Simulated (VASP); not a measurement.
Si2As:

```
CELL_PARAMETERS angstrom
3.65000 0.00000 0.00000
0.00000 3.65000 0.00000
0.00000 0.00000 7.75000
ATOMIC_POSITIONS crystal
Si 0.50000 0.00000 0.27000
Si 0.50000 0.50000 0.00000
Si 0.00000 0.00000 0.00000
Si 0.00000 0.50000 0.73000
As 0.00000 0.50000 0.30000
As 0.50000 0.00000 0.70000
```

| Item | Value |
| --- | --- |
| Program | VASP 6.6.1 |
| Task | relaxation of cell and atoms |
| Functional | PBE |
| Potentials or basis | VASP PAW PBE potentials, release 64 (Si, As) |
| Cutoff | 500 eV |
| k mesh | 5 × 5 × 2 |
| Occupations | gaussian, width 0.2 eV |
| Spin | no spin polarisation |

At the start: pressure 1.8 GPa; volume 17.21 Å³/atom.

Question: How do energy, volume and symmetry change on relaxing?

Answer: Over 14 steps the energy falls by 47.8 meV/atom and the volume is 16.72 Å³/atom (-2.8 %); space group P4/nmm (No. 129, to 0.1 Å) before and after.

Step by step:
| step | energy change (eV) | largest force (eV/Å) | pressure (GPa) | volume (Å³) |
| --- | --- | --- | --- | --- |
| 1 | 0.0000 | 0.7435 | 1.77 | 103.25 |
| 2 | -0.0532 | 0.4781 | -0.88 | 106.12 |
| 3 | -0.0572 | 0.3911 | -1.72 | 107.17 |
| 4 | -0.1111 | 0.3376 | -1.47 | 105.93 |
| 5 | -0.2316 | 0.1640 | -0.38 | 102.21 |
| 6 | -0.0480 | 0.6461 | 4.87 | 94.90 |
| 7 | -0.2508 | 0.2020 | 0.68 | 100.39 |
| 8 | -0.2596 | 0.2776 | -0.72 | 101.43 |
| 9 | -0.2636 | 0.2625 | -0.28 | 101.08 |
| 10 | -0.2746 | 0.1864 | -0.11 | 100.58 |
| 11 | -0.2789 | 0.1110 | 0.15 | 100.07 |
| 12 | -0.2834 | 0.1059 | -0.22 | 100.55 |
| 13 | -0.2835 | 0.1048 | -0.28 | 100.64 |
| 14 | -0.2867 | 0.0552 | 0.00 | 100.35 |

Final structure:
```xyz
6
Lattice="3.7076 0.0000 0.0000 0.0000 3.7076 0.0000 0.0000 0.0000 7.3000" Properties=species:S:1:pos:R:3 pbc="T T T"
Si    1.8538    0.0000    1.9874
Si    1.8538    1.8538    0.0000
Si    0.0000    3.7076    0.0000
Si    3.7076    1.8538    5.3125
As    0.0000    1.8538    2.4854
As    1.8538    0.0000    4.8146
```

Caveat: the k points lie up to 0.43 Å⁻¹ apart in the final cell, too coarse for converged energies and pressures of a metal; the relaxation stopped at a loose force limit of 0.08 eV/Å, so its end isn't a converged minimum.

Cost: the PBE cell relaxation behind this (6 atoms in its input) took 3.6 min (wall time) on one MPI rank of Intel Xeon 8481C. Launch command: `mpirun -np 1 vasp_std > vasp.out`. The host was shared with other jobs.
